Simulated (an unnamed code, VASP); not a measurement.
# One calculation of CdTe, two programs

File INCAR:

```
SYSTEM = CdTe
PREC     = Accurate       ! precision mode
ENCUT    = 600            ! plane-wave cutoff, eV
EDIFF    = 1E-6           ! SCF threshold, eV
ISMEAR   = 0              ! smearing method
SIGMA    = 0.1            ! smearing width, eV
LREAL    = .FALSE.        ! projectors in reciprocal space
LASPH    = .TRUE.         ! aspherical terms in the spheres
NELM     = 100            ! most SCF steps
ALGO     = Normal         ! electronic algorithm
ISIF     = 3              ! what is computed and relaxed
LWAVE    = .FALSE.        ! write WAVECAR
LCHARG   = .FALSE.        ! write CHGCAR
GGA      = PE             ! functional
IBRION   = 2              ! ionic algorithm
NSW      = 90             ! ionic steps
EDIFFG   = -0.04          ! ionic threshold
```

File KPOINTS:

```
Automatic mesh
0
G
  4 4 4
  0 0 0
```

File POSCAR:

```
CdTe
1.0
    3.8086610250      0.0000000000      0.0000000000
    0.0000000000      3.8086610250      0.0000000000
    0.0000000000      0.0000000000      4.9920664149
Cd Te
1 1
Direct
    0.5000000000      0.5000000000      0.5000000000
    0.0000000000      0.0000000000      0.0000000000
```

Input for the unnamed code:

```yaml
crystal:
  lattice:
    - [3.808661025, 0.0, 0.0]
    - [0.0, 3.808661025, 0.0]
    - [0.0, 0.0, 4.9920664149]
  atoms:
    - { symbol: Cd, position: [0.5, 0.5, 0.5] }
    - { symbol: Te, position: [0.0, 0.0, 0.0] }
basis:
  ecutwfc: 420
kpoints:
  mp_grid: { grid: [4, 4, 4] }
hamiltonian:
  xc: pbe
scf:
  occupations: { method: gaussian, width: 0.1 }
  lower_state_search: "off"
output:
  forces: true
  stress: true
  eigenvalues: true
relax:
  adjacent_minimum: "off"
  f_tol: 0.04
  max_steps: 70
  cell: { stress_tol: 0.4 }
```

Alike in both runs: task relaxation of cell and atoms; functional PBE; k mesh 4 × 4 × 4; occupations gaussian, width 0.1 eV; no spin polarisation.

```csv
,VASP,unnamed code
version,VASP 6.6.1,unnamed code
potentials or method,"VASP PAW PBE potentials, release 64 (Cd, Te), cutoff 600 eV","scalar-relativistic, plane waves, PAW"
valence electrons in the cell,18,36
```

|  | VASP | unnamed code | unnamed code less VASP |
| --- | --- | --- | --- |
| gap on the k mesh at the Fermi level, each at its own relaxed structure (eV) | none | none | - |
| relaxed volume (Å³/atom) | 26.72 | 26.64 | -0.086 |
| relaxed cell length with the largest relative difference (Å) | 4.779 | 4.772 | -0.0072 |

A gap of «none» marks a metal or a gap that the smearing closes. VASP's potentials hold 18 valence electrons a cell and the unnamed code's 36, so a difference there can come from the potentials and not from the codes.

The k mesh is coarse, so the values compare programs but aren't converged. Spin-orbit coupling is off throughout. Noted on VASP's run: the volume moved by over 15 %.

Cost of the runs:

- unnamed code: 9.9 s of wall time on 1 thread of an Arm Neoverse V2, started by `dft run input.yaml --threads 1 --pin off --max-ram 2560MiB --backend cpu --events-out ev --progress --plain --runs-dir out`.

Each time is that of a single run on a host shared with other jobs, which can slow it. The unnamed code's time covers its whole relaxation, of 6 steps. The unnamed code was a development build.
